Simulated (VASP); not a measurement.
# Cl (R-3m) in VASP: single point with LDA

Aim: the single point of Cl with LDA.

Program: VASP 6.6.1. These are calculated values, not measurements. Logs are shortened: lines on timing, memory, paths and dates and some standing lists are left out, and cuts for length are marked.

### 1 The cell of the first run

It takes space group R-3m (No. 166, trigonal). The conventional cell has a = 3.834 Å, b = 3.834 Å, c = 9.206 Å, α = 90.00°, β = 90.00°, γ = 120.00°. Within 5.0 Å of Cl (site symmetry -3m) lie 12 Cl at 3.78 to 3.83 Å.

### 2 Single point, LDA

Input file INCAR:

```
ALGO     = Normal         # electronic algorithm
EDIFF    = 1E-6           # SCF threshold, eV
ENCUT    = 500            # plane-wave cutoff, eV
GGA_COMPAT= F            
ISIF     = 2              # what is computed and relaxed
ISMEAR   = 0              # smearing method
LASPH    = T              # aspherical terms in the spheres
LCHARG   = F              # write CHGCAR
LREAL    = F              # projectors in reciprocal space
LWAVE    = F              # write WAVECAR
NBANDS   = 10             # bands
NELM     = 120            # most SCF steps
PREC     = Accurate       # precision mode
SIGMA    = 0.1            # smearing width, eV
```

Input file KPOINTS:

```
k-points
0
Gamma
  6 6 6
```

Input file POSCAR:

```
Cl
1.0
    1.9171589900      1.1068722600      3.0685595100
   -1.9171589900      1.1068722600      3.0685595100
    0.0000000000     -2.2137445200      3.0685595100
Cl
1
Direct
    0.2457060000      0.2457060000      0.2457060000
```

Potentials or basis: VASP PAW LDA potentials, release 64 (Cl).

Started as:

```console
$ cat potpaw_LDA.64/Cl/POTCAR > POTCAR
$ mpirun -np 1 vasp_std > vasp.out
```

OUTCAR:

```text
EDIFF = 1E-6
   ENCUT = 500
   ISIF = 2
   ISMEAR = 0
   LASPH = T
   LREAL = F
   NELM = 120
   PREC = Accurate

 ion  position               nearest neighbor table
   1  0.246  0.246  0.246-

  LATTYP: Found a trigonal (rhomboedric) cell.
 ALAT       =     3.7837444760
 COS(alpha) =     0.4865446816

  Lattice vectors:

 A1 = (   1.9171589900,   1.1068722600,   3.0685595100)
 A2 = (  -1.9171589900,   1.1068722600,   3.0685595100)
 A3 = (   0.0000000000,  -2.2137445200,   3.0685595100)

Analysis of symmetry for initial positions (statically):
=====================================================================
 Subroutine PRICEL returns:
 Original cell was already a primitive cell.

 Routine SETGRP: Setting up the symmetry group for a
 trigonal (rhombohedral) supercell.

 Subroutine GETGRP returns: Found 12 space group operations
 (whereof  6 operations were pure point group operations)
 out of a pool of 12 trial point group operations.

The static configuration has the point symmetry C_3v.
 The point group associated with its full space group is D_3d.

Analysis of symmetry for dynamics (positions and initial velocities):
=====================================================================
 Subroutine PRICEL returns:
 Original cell was already a primitive cell.

 Routine SETGRP: Setting up the symmetry group for a
 trigonal (rhombohedral) supercell.

 Subroutine GETGRP returns: Found 12 space group operations
 (whereof  6 operations were pure point group operations)
 out of a pool of 12 trial point group operations.

The dynamic configuration has the point symmetry C_3v.
 The point group associated with its full space group is D_3d.

 Subroutine INISYM returns: Found 12 space group operations
 (whereof  6 operations are pure point group operations),
 and found     1 'primitive' translations

----------------------------------------------------------------------------------------

                                     Primitive cell

  volume of cell :      39.0698

  direct lattice vectors                    reciprocal lattice vectors
     1.917158990  1.106872260  3.068559510     0.260802574  0.150574436  0.108628603
    -1.917158990  1.106872260  3.068559510    -0.260802574  0.150574436  0.108628603
     0.000000000 -2.213744520  3.068559510     0.000000000 -0.301148873  0.108628603

  length of vectors
     3.783744476  3.783744476  3.783744477     0.320141870  0.320141870  0.320141870

  position of ions in fractional coordinates (direct lattice)
     0.245706000  0.245706000  0.245706000

  ion indices of the primitive-cell ions
   primitive index   ion index
                 1           1

----------------------------------------------------------------------------------------

 KPOINTS: k-points

Automatic generation of k-mesh.
 Grid dimensions read from file:
 generate k-points for:    6    6    6

 Generating k-lattice:

  Cartesian coordinates                     Fractional coordinates (reciprocal lattice)
     0.043467096  0.025095739  0.018104767     0.166666667  0.000000000  0.000000000
    -0.043467096  0.025095739  0.018104767     0.000000000  0.166666667  0.000000000
     0.000000000 -0.050191479  0.018104767     0.000000000  0.000000000  0.166666667

  Length of vectors
     0.053356978  0.053356978  0.053356978

  Shift w.r.t. Gamma in fractional coordinates (k-lattice)
     0.000000000  0.000000000  0.000000000

 Subroutine IBZKPT returns following result:
 ===========================================

 Found     32 irreducible k-points:

 Following reciprocal coordinates:
            Coordinates               Weight
  0.000000  0.000000  0.000000      1.000000
  0.166667  0.000000 -0.000000      6.000000
  0.333333 -0.000000 -0.000000      6.000000
  0.500000 -0.000000 -0.000000      3.000000
  0.166667  0.166667 -0.000000      6.000000
  0.333333  0.166667 -0.000000     12.000000
[... 16 lines left out ...]
  0.500000  0.500000  0.166667      6.000000
 -0.333333  0.500000  0.166667     12.000000
 [... further k-points ...]
   k-points           NKPTS =     32   k-points in BZ     NKDIM =     32   number of bands    NBANDS=     10
   number of dos      NEDOS =    301   number of ions     NIONS =      1
   total plane-waves  NPLWV =  21952
   dimension x,y,z NGX =    28 NGY =   28 NGZ =   28
   dimension x,y,z NGXF=    56 NGYF=   56 NGZF=   56
   ions per type =               1
   NGX,Y,Z   is equivalent  to a cutoff of  12.30, 12.30, 12.30 a.u.
   NGXF,Y,Z  is equivalent  to a cutoff of  24.60, 24.60, 24.60 a.u.
 SYSTEM =  unknown system
   PREC   = accura    normal or accurate (medium, high low for compatibility)
   ISTART =      0    job   : 0-new  1-cont  2-samecut
   ICHARG =      2    charge: 1-file 2-atom 10-const
   ISPIN  =      1    spin polarized calculation?
   LNONCOLLINEAR =      F non collinear calculations
   LSORBIT =      F    spin-orbit coupling
   LASPH  =      T    aspherical Exc in radial PAW
   ENCUT  =  500.0 eV  36.75 Ry    6.06 a.u.   6.90  6.90  6.90*2*pi/ulx,y,z
   NELM   =    120;   NELMIN=  2; NELMDL= -5     # of ELM steps
   EDIFF  = 0.1E-05   stopping-criterion for ELM
   LREAL  =      F    real-space projection
   EDIFFG = 0.1E-04   stopping-criterion for IOM
   NSW    =      0    number of steps for IOM
   IBRION =     -1    ionic relax: 0-MD 1-quasi-New 2-CG
   NFREE  =      0    steps in history (QN), initial steepest desc. (CG)
   ISIF   =      2    stress and relaxation
   ISYM   =      2    0-nonsym 1-usesym 2-fastsym
   POTIM  = 0.5000    time-step for ionic-motion
   TEBEG  =    0.0;   TEEND  =   0.0 temperature during run
   PSTRESS=    0.0 pullay stress
   NELECT =       7.0000    total number of electrons
   NUPDOWN=      -1.0000    fix difference up-down
   EMIN   =  10.00;   EMAX   =-10.00  energy-range for DOS
   EFERMI =   0.00;   METHOD = LEGACY
   ISMEAR =     0;   SIGMA  =   0.10  broadening in eV -4-tet -1-fermi 0-gaus
   EFERMI_NEDOS =   21; number of points for ismear=-14 and -15
   IALGO  =     38    algorithm
   IMIX   =      4    mixing-type and parameters
     AMIX     =   0.40;   BMIX     =  1.00
     AMIX_MAG =   1.60;   BMIX_MAG =  1.00
  volume/ion in A,a.u.               =      39.07       263.66
  Fermi-wavevector in a.u.,A,eV,Ry     =   0.922912  1.744051 11.588992  0.851767
  Thomas-Fermi vector in A             =   2.048491
   LORBIT       =      0    0 simple, 1 ext, 2 COOP (PROOUT), +10 PAW based schemes
   GGA     = CA    functional components
   LHFCALC =     F    Hartree Fock is set to
   AEXX    =    0.0000 exact exchange contribution
   IVDW    =     0    specifies the selected vdW correction
   LEPSILON=     F    determine dielectric tensor
   LRPA    =     F    only Hartree local field effects (RPA)
 non-spin polarized calculation
 Gauss-broadening in eV      SIGMA  =   0.10
  energy-cutoff  :      500.00
  volume of cell :       39.07
 maximum number of plane-waves:      1004
   NGX = 13   NGY = 13   NGZ = 13

 number of electron       7.0000001 magnetization

 Free energy of the ion-electron system (eV)
  ---------------------------------------------------
  ext. energy  EPLUGINS =         0.00000000
  ---------------------------------------------------
  free energy    TOTEN  =        -0.74355424 eV

  energy without entropy =       -0.71491573  energy(sigma->0) =       -0.72923498

 E-fermi :  -3.5846     XC(G=0):  -7.3778

 val. band max:       -3.5887722676   @ k =   0.3333   0.1667  -0.0000
 cond. band min:      -3.5528543978   @ k =   0.5000   0.5000   0.5000
 fundamental gap:      0.0359178698
 Fermi energy:        -3.5845634663

 k-point     1 :       0.0000    0.0000    0.0000
  band No.  band energies     occupation
      1     -16.3975      2.00000
      2      -3.3365      0.00045
      3      -3.3365      0.00045
      4      -3.3027      0.00007
      5       3.4536      0.00000
      6       9.8464      0.00000
      7       9.8464      0.00000
      8      10.1200      0.00000
      9      12.5080      0.00000
     10      12.5080      0.00000

 k-point     2 :       0.1667    0.0000   -0.0000
  band No.  band energies     occupation
      1     -16.3196      2.00000
      2      -3.8674      1.99994
      3      -3.3829      0.00434
      4      -3.3592      0.00143
      5       4.2321      0.00000
      6       8.9883      0.00000
      7      10.0706      0.00000
      8      10.3304      0.00000
      9      12.0177      0.00000
     10      12.0729      0.00000

 k-point     3 :       0.3333   -0.0000   -0.0000
  band No.  band energies     occupation
      1     -16.1564      2.00000
      2      -4.7559      2.00000
      3      -3.4720      0.11131
      4      -3.4601      0.07840
      5       5.4817      0.00000
      6       8.3398      0.00000
      7       9.7527      0.00000
      8       9.9841      0.00000
      9      12.8908      0.00000
     10      13.0587      0.00000

 k-point     4 :       0.5000   -0.0000   -0.0000
  band No.  band energies     occupation
      1     -16.0706      2.00000
      2      -5.1457      2.00000
      3      -3.5149      0.32444
      4      -3.5086      0.28296
      5       5.8127      0.00000
      6       8.5383      0.00000
      7       9.4471      0.00000
      8       9.6762      0.00000
      9      13.8565      0.00000
     10      14.3515      0.00000

 k-point     5 :       0.1667    0.1667   -0.0000
  band No.  band energies     occupation
      1     -16.2918      2.00000
      2      -3.8530      1.99985
      3      -3.4981      0.22148
      4      -3.4675      0.09782
      5       4.4814      0.00000
      6       8.6487      0.00000
      7      10.4226      0.00000
      8      10.5054      0.00000
      9      10.6028      0.00000
     10      12.8888      0.00000

 k-point     6 :       0.3333    0.1667   -0.0000
  band No.  band energies     occupation
      1     -16.1558      2.00000
      2      -4.5093      2.00000
      3      -3.6301      1.48029
      4      -3.5888      1.04746
      5       5.6134      0.00000
      6       7.9594      0.00000
      7       9.1412      0.00000
      8      10.7341      0.00000
      9      11.8004      0.00000
     10      13.6087      0.00000
[... 183 lines left out ...]
 k-point    21 :      -0.3333    0.3333    0.1667
  band No.  band energies     occupation
      1     -15.9845      2.00000
      2      -4.7209      2.00000
      3      -4.2896      2.00000
      4      -3.7927      1.99676
      5       6.9353      0.00000
      6       7.5465      0.00000
      7       8.5520      0.00000
      8      10.7050      0.00000
      9      13.3898      0.00000
     10      14.7779      0.00000

 k-point    22 :      -0.1667    0.3333    0.1667
  band No.  band energies     occupation
      1     -16.0462      2.00000
      2      -4.6827      2.00000
      3      -4.0527      2.00000
      4      -3.6956      1.88362
      5       6.4739      0.00000
      6       7.8203      0.00000
      7       8.2687      0.00000
      8      11.1573      0.00000
      9      12.4237      0.00000
     10      14.9979      0.00000

 k-point    23 :       0.5000    0.5000    0.1667
  band No.  band energies     occupation
      1     -15.9797      2.00000
      2      -4.8444      2.00000
      3      -4.0506      2.00000
      4      -3.8513      1.99984
      5       5.9313      0.00000
      6       7.2245      0.00000
      7       9.2724      0.00000
      8      11.8982      0.00000
      9      13.3960      0.00000
     10      14.8400      0.00000

 k-point    24 :      -0.3333    0.5000    0.1667
  band No.  band energies     occupation
      1     -15.9556      2.00000
      2      -4.7412      2.00000
      3      -4.2162      2.00000
      4      -3.9835      2.00000
      5       6.1962      0.00000
      6       7.5058      0.00000
      7       9.1736      0.00000
      8      11.0726      0.00000
      9      14.7121      0.00000
     10      15.0903      0.00000

 [... further k-points ...]

------------------------ aborting loop because EDIFF is reached ----------------------------------------

  FORCE on cell =-STRESS in cart. coord.  units (eV):
  Direction    XX          YY          ZZ          XY          YZ          ZX
  --------------------------------------------------------------------------------------
  -------------------------------------------------------------------------------------
  Total       -1.1907742     -1.1907742     -1.3250148      0.0000000      0.0000000      0.0000000
  in kB      -48.8313318    -48.8313319    -54.3362759      0.0000000      0.0000000      0.0000000
  external PRESSURE =     -50.6663132 kB  Pullay stress =       0.0000000 kB

 VOLUME and BASIS-vectors are now :
 -----------------------------------------------------------------------------
  energy-cutoff  :      500.00
  volume of cell :       39.07
      direct lattice vectors                 reciprocal lattice vectors
     1.917158990  1.106872260  3.068559510     0.260802574  0.150574436  0.108628603
    -1.917158990  1.106872260  3.068559510    -0.260802574  0.150574436  0.108628603
     0.000000000 -2.213744520  3.068559510     0.000000000 -0.301148873  0.108628603

 POSITION                                       TOTAL-FORCE (eV/Angst)
 -----------------------------------------------------------------------------------
      0.00000      0.00000      2.26189         0.000000      0.000000     -0.000000
 -----------------------------------------------------------------------------------
    total drift:                                0.000000      0.000000     -0.000005

  FREE ENERGIE OF THE ION-ELECTRON SYSTEM (eV)
  ---------------------------------------------------
  free  energy   TOTEN  =        -0.7435542419 eV

  energy  without entropy=       -0.7149157270  energy(sigma->0) =       -0.72923498
```

Run time: 7.7 s. Hardware: 1 thread of Intel Xeon Platinum 8375C at 2.90GHz (Ice Lake), shared host; peak memory 0.13 GiB.

Results:

| Quantity | Value |
| --- | --- |
| Free energy | -0.7436 eV |
| Pressure | -5.1 GPa |
| Band gap on the k mesh | zero (an odd number of electrons rules out a gap without spin polarisation) |

Caveat: the cell stands under tension; the nearest neighbours stand farther apart than a usual bond; an odd number of electrons without spin polarisation forces a metal; a magnetic or distorted state may lie lower.

The gap in the log of VASP goes by the Fermi energy; the results here count the filled bands.